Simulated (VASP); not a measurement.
# Cr (Im-3m) in VASP: relaxation of cell and atoms with PBEsol

Aim: the relaxation of cell and atoms of Cr with PBEsol.

Program: VASP 6.6.1. These are calculated values, not measurements. Logs are shortened: lines on timing, memory, paths and dates and some standing lists are left out, and cuts for length are marked.

## Step 1: The cell of the first run

Symmetry: Im-3m, No. 229, cubic system. The conventional cell has a = 2.815 Å, b = 2.815 Å, c = 2.815 Å, α = 90.00°, β = 90.00°, γ = 90.00°. Within 3.2 Å of Cr (site symmetry m-3m) lie 14 Cr at 2.44 to 2.82 Å.

## Step 2: Relaxation of cell and atoms, PBEsol

Contents of INCAR:

```
SYSTEM = Cr
ALGO     = Fast           ! electronic algorithm
EDIFF    = 1E-6           ! SCF threshold, eV
EDIFFG   = -0.01          ! ionic threshold
ENCUT    = 600            ! plane-wave cutoff, eV
GGA      = PS             ! functional
IBRION   = 2              ! ionic algorithm
ISIF     = 3              ! what is computed and relaxed
ISMEAR   = 0              ! smearing method
LASPH    = .True.         ! aspherical terms in the spheres
LCHARG   = .False.        ! write CHGCAR
LREAL    = .False.        ! projectors in reciprocal space
LWAVE    = .False.        ! write WAVECAR
NELM     = 100            ! most SCF steps
NSW      = 80             ! ionic steps
PREC     = Accurate       ! precision mode
SIGMA    = 0.1            ! smearing width, eV
```

Contents of KPOINTS:

```
k-points
0
Gamma
  20 20 20
  0 0 0
```

Contents of POSCAR:

```
Cr
1.0
   -1.4077349231      1.4077349231      1.4077349231
    1.4077349231     -1.4077349231      1.4077349231
    1.4077349231      1.4077349231     -1.4077349231
Cr
1
Direct
    0.0000000000      0.0000000000      0.0000000000
```

Potentials or basis: VASP PAW PBE potentials, release 64 (Cr_pv).

Command:

```sh
> cat potpaw_PBE.64/Cr_pv/POTCAR > POTCAR
> mpirun -np 1 vasp_std > vasp.out
```

OUTCAR:

```text
SYSTEM = Cr
   EDIFF = 1E-6
   EDIFFG = -0.01
   ENCUT = 600
   GGA = PS
   IBRION = 2
   ISIF = 3
   ISMEAR = 0
   LASPH = .True.
   LREAL = .False.
   NELM = 100
   NSW = 80
   PREC = Accurate

 ion  position               nearest neighbor table
   1  0.000  0.000  0.000-

  LATTYP: Found a body centered cubic cell.
 ALAT       =     2.8154698462

  Lattice vectors:

 A1 = (  -1.4077349231,   1.4077349231,   1.4077349231)
 A2 = (   1.4077349231,  -1.4077349231,   1.4077349231)
 A3 = (   1.4077349231,   1.4077349231,  -1.4077349231)

Analysis of symmetry for initial positions (statically):
=====================================================================
 Subroutine PRICEL returns:
 Original cell was already a primitive cell.

 Routine SETGRP: Setting up the symmetry group for a
 body centered cubic supercell.

 Subroutine GETGRP returns: Found 48 space group operations
 (whereof 48 operations were pure point group operations)
 out of a pool of 48 trial point group operations.

The static configuration has the point symmetry O_h .

Analysis of symmetry for dynamics (positions and initial velocities):
=====================================================================
 Subroutine PRICEL returns:
 Original cell was already a primitive cell.

 Routine SETGRP: Setting up the symmetry group for a
 body centered cubic supercell.

 Subroutine GETGRP returns: Found 48 space group operations
 (whereof 48 operations were pure point group operations)
 out of a pool of 48 trial point group operations.

The dynamic configuration has the point symmetry O_h .

 Subroutine INISYM returns: Found 48 space group operations
 (whereof 48 operations are pure point group operations),
 and found     1 'primitive' translations

----------------------------------------------------------------------------------------

                                     Primitive cell

  volume of cell :      11.1589

  direct lattice vectors                    reciprocal lattice vectors
    -1.407734923  1.407734923  1.407734923     0.000000000  0.355180504  0.355180504
     1.407734923 -1.407734923  1.407734923     0.355180504  0.000000000  0.355180504
     1.407734923  1.407734923 -1.407734923     0.355180504  0.355180504  0.000000000

  length of vectors
     2.438268410  2.438268410  2.438268410     0.502301086  0.502301086  0.502301086

  position of ions in fractional coordinates (direct lattice)
     0.000000000  0.000000000  0.000000000

  ion indices of the primitive-cell ions
   primitive index   ion index
                 1           1

----------------------------------------------------------------------------------------

 KPOINTS: k-points

Automatic generation of k-mesh.
 Grid dimensions read from file:
 generate k-points for:   20   20   20

 Generating k-lattice:

  Cartesian coordinates                     Fractional coordinates (reciprocal lattice)
     0.000000000  0.017759025  0.017759025     0.050000000  0.000000000  0.000000000
     0.017759025  0.000000000  0.017759025     0.000000000  0.050000000  0.000000000
     0.017759025  0.017759025  0.000000000     0.000000000  0.000000000  0.050000000

  Length of vectors
     0.025115054  0.025115054  0.025115054

  Shift w.r.t. Gamma in fractional coordinates (k-lattice)
     0.000000000  0.000000000  0.000000000

 Subroutine IBZKPT returns following result:
 ===========================================

 Found    256 irreducible k-points:

 Following reciprocal coordinates:
            Coordinates               Weight
  0.000000  0.000000  0.000000      1.000000
  0.050000  0.000000  0.000000     12.000000
  0.100000  0.000000  0.000000     12.000000
  0.150000  0.000000  0.000000     12.000000
  0.200000  0.000000  0.000000     12.000000
  0.250000  0.000000  0.000000     12.000000
[... 16 lines left out ...]
  0.200000  0.100000 -0.000000     48.000000
  0.250000  0.100000  0.000000     48.000000
 [... further k-points ...]
   k-points           NKPTS =    256   k-points in BZ     NKDIM =    256   number of bands    NBANDS=     10
   number of dos      NEDOS =    301   number of ions     NIONS =      1
   total plane-waves  NPLWV =   8000
   dimension x,y,z NGX =    20 NGY =   20 NGZ =   20
   dimension x,y,z NGXF=    40 NGYF=   40 NGZF=   40
   ions per type =               1
   NGX,Y,Z   is equivalent  to a cutoff of  13.64, 13.64, 13.64 a.u.
   NGXF,Y,Z  is equivalent  to a cutoff of  27.27, 27.27, 27.27 a.u.
 SYSTEM =  Cr
   PREC   = accura    normal or accurate (medium, high low for compatibility)
   ISTART =      0    job   : 0-new  1-cont  2-samecut
   ICHARG =      2    charge: 1-file 2-atom 10-const
   ISPIN  =      1    spin polarized calculation?
   LNONCOLLINEAR =      F non collinear calculations
   LSORBIT =      F    spin-orbit coupling
   LASPH  =      T    aspherical Exc in radial PAW
   ENCUT  =  600.0 eV  44.10 Ry    6.64 a.u.   4.87  4.87  4.87*2*pi/ulx,y,z
   NELM   =    100;   NELMIN=  2; NELMDL= -5     # of ELM steps
   EDIFF  = 0.1E-05   stopping-criterion for ELM
   LREAL  =      F    real-space projection
   EDIFFG = -.1E-01   stopping-criterion for IOM
   NSW    =     80    number of steps for IOM
   IBRION =      2    ionic relax: 0-MD 1-quasi-New 2-CG
   NFREE  =      1    steps in history (QN), initial steepest desc. (CG)
   ISIF   =      3    stress and relaxation
   ISYM   =      2    0-nonsym 1-usesym 2-fastsym
   POTIM  = 0.5000    time-step for ionic-motion
   TEBEG  =    0.0;   TEEND  =   0.0 temperature during run
   PSTRESS=    0.0 pullay stress
   NELECT =      12.0000    total number of electrons
   NUPDOWN=      -1.0000    fix difference up-down
   EMIN   =  10.00;   EMAX   =-10.00  energy-range for DOS
   EFERMI =   0.00;   METHOD = LEGACY
   ISMEAR =     0;   SIGMA  =   0.10  broadening in eV -4-tet -1-fermi 0-gaus
   EFERMI_NEDOS =   21; number of points for ismear=-14 and -15
   IALGO  =     68    algorithm
   IMIX   =      4    mixing-type and parameters
     AMIX     =   0.40;   BMIX     =  1.00
     AMIX_MAG =   1.60;   BMIX_MAG =  1.00
  volume/ion in A,a.u.               =      11.16        75.30
  Fermi-wavevector in a.u.,A,eV,Ry     =   1.677237  3.169518 38.274863  2.813123
  Thomas-Fermi vector in A             =   2.761538
   LORBIT       =      0    0 simple, 1 ext, 2 COOP (PROOUT), +10 PAW based schemes
   GGA     = PS    functional components
   LHFCALC =     F    Hartree Fock is set to
   AEXX    =    0.0000 exact exchange contribution
   IVDW    =     0    specifies the selected vdW correction
   LEPSILON=     F    determine dielectric tensor
   LRPA    =     F    only Hartree local field effects (RPA)
 conjugate gradient relaxation of ions
 non-spin polarized calculation
 RMM-DIIS sequential band-by-band and
 Gauss-broadening in eV      SIGMA  =   0.10
  energy-cutoff  :      600.00
  volume of cell :       11.16
 maximum number of plane-waves:       386
   NGX =  9   NGY =  9   NGZ =  9

--------------------------------------- Ionic step        1  -------------------------------------------

 number of electron      12.0000007 magnetization

 Free energy of the ion-electron system (eV)
  ---------------------------------------------------
  ext. energy  EPLUGINS =         0.00000000
  ---------------------------------------------------
  free energy    TOTEN  =       -10.24538324 eV

  energy without entropy =      -10.24212206  energy(sigma->0) =      -10.24375265

------------------------ aborting loop because EDIFF is reached ----------------------------------------

  FORCE on cell =-STRESS in cart. coord.  units (eV):
  Direction    XX          YY          ZZ          XY          YZ          ZX
  --------------------------------------------------------------------------------------
  -------------------------------------------------------------------------------------
  Total       -0.0683794     -0.0683794     -0.0683794     -0.0000000      0.0000000     -0.0000000
  in kB       -9.8177719     -9.8177719     -9.8177719     -0.0000000      0.0000000     -0.0000000
  external PRESSURE =      -9.8177719 kB  Pullay stress =       0.0000000 kB

 VOLUME and BASIS-vectors are now :
 -----------------------------------------------------------------------------
  energy-cutoff  :      600.00
  volume of cell :       11.16
      direct lattice vectors                 reciprocal lattice vectors
    -1.407734923  1.407734923  1.407734923     0.000000000  0.355180504  0.355180504
     1.407734923 -1.407734923  1.407734923     0.355180504  0.000000000  0.355180504
     1.407734923  1.407734923 -1.407734923     0.355180504  0.355180504  0.000000000
[... 106 lines left out ...]
 POSITION                                       TOTAL-FORCE (eV/Angst)
 -----------------------------------------------------------------------------------
     -0.00000      0.00000      0.00000         0.000000      0.000000     -0.000000
 -----------------------------------------------------------------------------------
    total drift:                                0.000000     -0.000000      0.000000

  FREE ENERGIE OF THE ION-ELECTRON SYSTEM (eV)
  ---------------------------------------------------
  free  energy   TOTEN  =       -10.2455096551 eV

  energy  without entropy=      -10.2422659556  energy(sigma->0) =      -10.24388781

--------------------------------------- Ionic step        5  -------------------------------------------

 number of electron      12.0000008 magnetization

 Free energy of the ion-electron system (eV)
  ---------------------------------------------------
  ext. energy  EPLUGINS =         0.00000000
  ---------------------------------------------------
  free energy    TOTEN  =       -10.24551100 eV

  energy without entropy =      -10.24226624  energy(sigma->0) =      -10.24388862

 E-fermi :  11.3948     XC(G=0): -14.0594

 val. band max:       11.3907578858   @ k =   0.1000   0.0500   0.0500
 cond. band min:      11.4134230764   @ k =   0.4500   0.1000   0.0000
 fundamental gap:      0.0226651905
 Fermi energy:        11.3948106703

 k-point     1 :       0.0000    0.0000    0.0000
  band No.  band energies     occupation
      1     -31.1493      2.00000
      2     -31.1493      2.00000
      3     -31.1493      2.00000
      4       3.3580      2.00000
      5      10.4174      2.00000
      6      10.4174      2.00000
      7      10.4174      2.00000
      8      12.5475      0.00000
      9      12.5475      0.00000
     10      18.4866      0.00000

 k-point     2 :       0.0500    0.0000    0.0000
  band No.  band energies     occupation
      1     -31.1763      2.00000
      2     -31.1575      2.00000
      3     -31.1495      2.00000
      4       3.4723      2.00000
      5      10.3717      2.00000
      6      10.4102      2.00000
      7      10.4963      2.00000
      8      12.4951      0.00000
      9      12.5505      0.00000
     10      18.4865      0.00000
[... 274 lines left out ...]
 k-point    24 :       0.2500    0.1000    0.0000
  band No.  band energies     occupation
      1     -31.8561      2.00000
      2     -31.3758      2.00000
      3     -31.1896      2.00000
      4       6.5977      2.00000
      5       9.3040      2.00000
      6       9.8728      2.00000
      7      12.1630      0.00000
      8      12.8543      0.00000
      9      13.2447      0.00000
     10      18.4861      0.00000

 [... further k-points ...]
[... 5 lines left out ...]
  --------------------------------------------------------------------------------------
  -------------------------------------------------------------------------------------
  Total       -0.0040803     -0.0040803     -0.0040803      0.0000000      0.0000000     -0.0000000
  in kB       -0.5879835     -0.5879835     -0.5879835      0.0000000      0.0000000     -0.0000000
  external PRESSURE =      -0.5879835 kB  Pullay stress =       0.0000000 kB

 VOLUME and BASIS-vectors are now :
 -----------------------------------------------------------------------------
  energy-cutoff  :      600.00
  volume of cell :       11.12
      direct lattice vectors                 reciprocal lattice vectors
    -1.406021044  1.406021044  1.406021044     0.000000000  0.355613454  0.355613454
     1.406021044 -1.406021044  1.406021044     0.355613454  0.000000000  0.355613454
     1.406021044  1.406021044 -1.406021044     0.355613454  0.355613454  0.000000000

 POSITION                                       TOTAL-FORCE (eV/Angst)
 -----------------------------------------------------------------------------------
     -0.00000      0.00000      0.00000         0.000000     -0.000000     -0.000000
 -----------------------------------------------------------------------------------
    total drift:                                0.000000     -0.000000      0.000000

  FREE ENERGIE OF THE ION-ELECTRON SYSTEM (eV)
  ---------------------------------------------------
  free  energy   TOTEN  =       -10.2455109985 eV

  energy  without entropy=      -10.2422662375  energy(sigma->0) =      -10.24388862

 reached required accuracy - stopping structural energy minimisation
```

Wall time 34 s (1 thread of Intel Xeon 6975P-C (Granite Rapids), shared host); peak memory 0.16 GiB.

What came out:

```
Free energy                           : -10.2455 eV
Relaxed volume                        : 11.12 Å³/atom
Relaxed cell                          : a = 2.435 Å, b = 2.435 Å, c = 2.435 Å, α = 109.47°, β = 109.47°, γ = 109.47°
Space group after relaxing (to 0.1 Å) : Im-3m (No. 229)
Energy gained by relaxing             : 0.1 meV/atom
Ionic steps                           : 5
Pressure after relaxing               : -0.1 GPa
Band gap on the k mesh                : zero (bands 6 and 7 overlap by 3.56 eV)
```

The path:
| step | energy change (eV) | largest force (eV/Å) | pressure (GPa) | volume (Å³) |
| --- | --- | --- | --- | --- |
| 1 | 0.0000 | 0.0000 | -0.98 | 11.16 |
| 2 | 0.0003 | 0.0000 | 1.67 | 11.05 |
| 3 | -0.0001 | 0.0000 | -0.16 | 11.12 |
| 4 | -0.0001 | 0.0000 | 0.24 | 11.11 |
| 5 | -0.0001 | 0.0000 | -0.06 | 11.12 |

Final structure:
```xyz
1
Lattice="-1.4060 1.4060 1.4060 1.4060 -1.4060 1.4060 1.4060 1.4060 -1.4060" Properties=species:S:1:pos:R:3 pbc="T T T"
Cr    0.0000    0.0000    0.0000
```

Caveat: the PAW data sets were made with another functional, which shifts forces and pressure a little; the run has no spin polarisation. Spin polarisation is off, so any magnetic state and its effect on volume and gap are missing.
